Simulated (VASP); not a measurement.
# Cs in VASP: single point with PBE+D3(BJ)

Aim: the single point of Cs with PBE+D3(BJ).

Program: VASP 6.6.1. These are calculated values, not measurements. Logs are shortened: lines on timing, memory, paths and dates and some standing lists are left out, and cuts for length are marked.

## Step 1: The cell of the first run

The cell holds a molecule in a box, 1 atom: a = 15.000 Å, b = 15.500 Å, c = 16.000 Å, α = 90.00°, β = 90.00°, γ = 90.00°.

## Step 2: Single point, PBE+D3(BJ), collinear spin

Input file INCAR:

```
SYSTEM = Cs
  ALGO = Normal
  EDIFF = 1E-6
  ENCUT = 400
  GGA = PE
  GGA_COMPAT = .FALSE.
  ISIF = 2
  ISMEAR = 0
  ISPIN = 2
  ISYM = 0
  IVDW = 12
  LASPH = .TRUE.
  LCHARG = .FALSE.
  LORBIT = 11
  LREAL = .FALSE.
  LWAVE = .FALSE.
  MAGMOM = 1
  NBANDS = 14
  NELM = 200
  NELMDL = -8
  PREC = Accurate
  SIGMA = 0.005
```

Input file KPOINTS:

```
k-points
0
G
  1 1 1
  0 0 0
```

Input file POSCAR:

```
Cs
1.0
   15.0000000000      0.0000000000      0.0000000000
    0.0000000000     15.5000000000      0.0000000000
    0.0000000000      0.0000000000     16.0000000000
Cs
1
Direct
    0.5000000000      0.5000000000      0.5000000000
```

Potentials or basis: VASP PAW PBE potentials, release 64 (Cs_sv).

Run with:

```bash
$ cat potpaw_PBE.64/Cs_sv/POTCAR > POTCAR
$ mpirun -np 1 vasp_gam > vasp.out
```

OUTCAR:

```text
SYSTEM = Cs
   EDIFF = 1E-6
   ENCUT = 400
   GGA = PE
   ISIF = 2
   ISMEAR = 0
   ISPIN = 2
   ISYM = 0
   IVDW = 12
   LASPH = .TRUE.
   LORBIT = 11
   LREAL = .FALSE.
   NELM = 200
   NELMDL = -8
   PREC = Accurate
 IVDW          = 12

 ion  position               nearest neighbor table
   1  0.500  0.500  0.500-

IMPORTANT INFORMATION: All symmetrisations will be switched off!
NOSYMM: (Re-)initialisation of all symmetry stuff for point group C_1.

----------------------------------------------------------------------------------------

                                     Primitive cell

  volume of cell :    3720.0000

  direct lattice vectors                    reciprocal lattice vectors
    15.000000000  0.000000000  0.000000000     0.066666667  0.000000000  0.000000000
     0.000000000 15.500000000  0.000000000     0.000000000  0.064516129  0.000000000
     0.000000000  0.000000000 16.000000000     0.000000000  0.000000000  0.062500000

  length of vectors
    15.000000000 15.500000000 16.000000000     0.066666667  0.064516129  0.062500000

  position of ions in fractional coordinates (direct lattice)
     0.500000000  0.500000000  0.500000000

  ion indices of the primitive-cell ions
   primitive index   ion index
                 1           1

----------------------------------------------------------------------------------------

 KPOINTS: k-points

Automatic generation of k-mesh.
 Grid dimensions read from file:
 generate k-points for:    1    1    1

 Generating k-lattice:

  Cartesian coordinates                     Fractional coordinates (reciprocal lattice)
     0.066666667  0.000000000  0.000000000     1.000000000  0.000000000  0.000000000
     0.000000000  0.064516129  0.000000000     0.000000000  1.000000000  0.000000000
     0.000000000  0.000000000  0.062500000     0.000000000  0.000000000  1.000000000

  Length of vectors
     0.066666667  0.064516129  0.062500000

  Shift w.r.t. Gamma in fractional coordinates (k-lattice)
     0.000000000  0.000000000  0.000000000

 Subroutine IBZKPT returns following result:
 ===========================================

 Found      1 irreducible k-points:

 Following reciprocal coordinates:
            Coordinates               Weight
  0.000000  0.000000  0.000000      1.000000
   k-points           NKPTS =      1   k-points in BZ     NKDIM =      1   number of bands    NBANDS=     14
   number of dos      NEDOS =    301   number of ions     NIONS =      1
   total plane-waves  NPLWV = ******
   dimension x,y,z NGX =    98 NGY =  108 NGZ =  108
   dimension x,y,z NGXF=   196 NGYF=  216 NGZF=  216
   ions per type =               1
   NGX,Y,Z   is equivalent  to a cutoff of  10.86, 11.58, 11.22 a.u.
   NGXF,Y,Z  is equivalent  to a cutoff of  21.72, 23.17, 22.44 a.u.
 SYSTEM =  Cs
   PREC   = accura    normal or accurate (medium, high low for compatibility)
   ISTART =      0    job   : 0-new  1-cont  2-samecut
   ICHARG =      2    charge: 1-file 2-atom 10-const
   ISPIN  =      2    spin polarized calculation?
   LNONCOLLINEAR =      F non collinear calculations
   LSORBIT =      F    spin-orbit coupling
   LASPH  =      T    aspherical Exc in radial PAW
   ENCUT  =  400.0 eV  29.40 Ry    5.42 a.u.  24.46 25.28 26.09*2*pi/ulx,y,z
   NELM   =    200;   NELMIN=  2; NELMDL= -8     # of ELM steps
   EDIFF  = 0.1E-05   stopping-criterion for ELM
   LREAL  =      F    real-space projection
   EDIFFG = 0.1E-04   stopping-criterion for IOM
   NSW    =      0    number of steps for IOM
   IBRION =     -1    ionic relax: 0-MD 1-quasi-New 2-CG
   NFREE  =      0    steps in history (QN), initial steepest desc. (CG)
   ISIF   =      2    stress and relaxation
   ISYM   =      0    0-nonsym 1-usesym 2-fastsym
   POTIM  = 0.5000    time-step for ionic-motion
   TEBEG  =    0.0;   TEEND  =   0.0 temperature during run
   PSTRESS=    0.0 pullay stress
   NELECT =       9.0000    total number of electrons
   NUPDOWN=      -1.0000    fix difference up-down
   EMIN   =  10.00;   EMAX   =-10.00  energy-range for DOS
   EFERMI =   0.00;   METHOD = LEGACY
   ISMEAR =     0;   SIGMA  =   0.01  broadening in eV -4-tet -1-fermi 0-gaus
   EFERMI_NEDOS =   21; number of points for ismear=-14 and -15
   IALGO  =     38    algorithm
   IMIX   =      4    mixing-type and parameters
     AMIX     =   0.40;   BMIX     =  1.00
     AMIX_MAG =   1.60;   BMIX_MAG =  1.00
  volume/ion in A,a.u.               =    3720.00     25103.80
  Fermi-wavevector in a.u.,A,eV,Ry     =   0.219773  0.415311  0.657165  0.048300
  Thomas-Fermi vector in A             =   0.999635
   LORBIT       =     11    0 simple, 1 ext, 2 COOP (PROOUT), +10 PAW based schemes
   GGA     = PE    functional components
   LHFCALC =     F    Hartree Fock is set to
   AEXX    =    0.0000 exact exchange contribution
   IVDW    =    12    specifies the selected vdW correction
   LEPSILON=     F    determine dielectric tensor
   LRPA    =     F    only Hartree local field effects (RPA)
 spin polarized calculation
 Gauss-broadening in eV      SIGMA  =   0.01
  energy-cutoff  :      400.00
  volume of cell :     3720.00
 maximum number of plane-waves:     33758
 NGX is ok and might be reduce to    98

 number of electron       9.0000002 magnetization       1.0000000

 Free energy of the ion-electron system (eV)
  ---------------------------------------------------
  ext. energy  EPLUGINS =         0.00000000
  ---------------------------------------------------
  free energy    TOTEN  =        -0.13392038 eV

  energy without entropy =       -0.13392038  energy(sigma->0) =       -0.13392038

 E-fermi :  -2.1265     XC(G=0):  -0.4892

 val. band max:       -2.1652076145   @ k =   0.0000   0.0000   0.0000
 cond. band min:      -1.4430723310   @ k =   0.0000   0.0000   0.0000
 fundamental gap:      0.7221352835
 Fermi energy:        -2.1265427353

 spin component 1

 k-point     1 :       0.0000    0.0000    0.0000
  band No.  band energies     occupation
      1     -26.6001      1.00000
      2     -13.4114      1.00000
      3     -13.4113      1.00000
      4     -13.4111      1.00000
      5      -2.1652      1.00000
      6      -0.7468      0.00000
      7      -0.7400      0.00000
      8      -0.7314      0.00000
      9      -0.4525      0.00000
     10      -0.4456      0.00000
     11      -0.4039      0.00000
     12      -0.4020      0.00000
     13      -0.4007      0.00000
     14      -0.2577      0.00000
 Fermi energy:        -2.1265427353

 spin component 2

 k-point     1 :       0.0000    0.0000    0.0000
  band No.  band energies     occupation
      1     -26.5579      1.00000
      2     -13.3256      1.00000
      3     -13.3254      1.00000
      4     -13.3252      1.00000
      5      -1.4431      0.00000
      6       0.1994      0.00000
      7       0.2003      0.00000
      8       0.2026      0.00000
      9       0.2111      0.00000
     10       0.2111      0.00000
     11       0.2234      0.00000
     12       0.2245      0.00000
     13       0.2246      0.00000
     14       0.7701      0.00000

------------------------ aborting loop because EDIFF is reached ----------------------------------------

 Edisp (eV)   -0.00209

 E8    (eV) :    -0.0005

  FORCE on cell =-STRESS in cart. coord.  units (eV):
  Direction    XX          YY          ZZ          XY          YZ          ZX
  --------------------------------------------------------------------------------------
  -------------------------------------------------------------------------------------
  Total      -0.02771    -0.02245    -0.01873     0.00000    -0.00000     0.00000
  in kB      -0.01194    -0.00967    -0.00807     0.00000    -0.00000     0.00000
  external pressure =       -0.01 kB  Pullay stress =        0.00 kB

 VOLUME and BASIS-vectors are now :
 -----------------------------------------------------------------------------
  energy-cutoff  :      400.00
  volume of cell :     3720.00
      direct lattice vectors                 reciprocal lattice vectors
    15.000000000  0.000000000  0.000000000     0.066666667  0.000000000  0.000000000
     0.000000000 15.500000000  0.000000000     0.000000000  0.064516129  0.000000000
     0.000000000  0.000000000 16.000000000     0.000000000  0.000000000  0.062500000

 POSITION                                       TOTAL-FORCE (eV/Angst)
 -----------------------------------------------------------------------------------
      7.50000      7.75000      8.00000        -0.000000      0.000000     -0.000000
 -----------------------------------------------------------------------------------
    total drift:                               -0.000000      0.000000     -0.000000

  FREE ENERGIE OF THE ION-ELECTRON SYSTEM (eV)
  ---------------------------------------------------
  free  energy   TOTEN  =        -0.1360057965 eV

  energy  without entropy=       -0.1360057965  energy(sigma->0) =       -0.13600580

 total charge

# of ion       s       p       d       tot
------------------------------------------
    1        1.869   4.674   0.000   6.543

 magnetization (x)

# of ion       s       p       d       tot
------------------------------------------
    1        0.036  -0.016   0.000   0.020
```

Run time: 7.3 min. Hardware: 1 thread of Intel Xeon (Emerald Rapids), shared host; peak memory 2.4 GiB.

Results:

```
Free energy                                           : -0.1360 eV
Gap between the frontier levels                       : 0.72 eV
Net moment                                            : 1.00 μB per cell
Valence electrons inside the program's atomic spheres : Cs 6.54
Dispersion energy per atom                            : -0.002 eV
```

Caveat: spin-orbit coupling is left out, which moves the levels of the heavy elements.
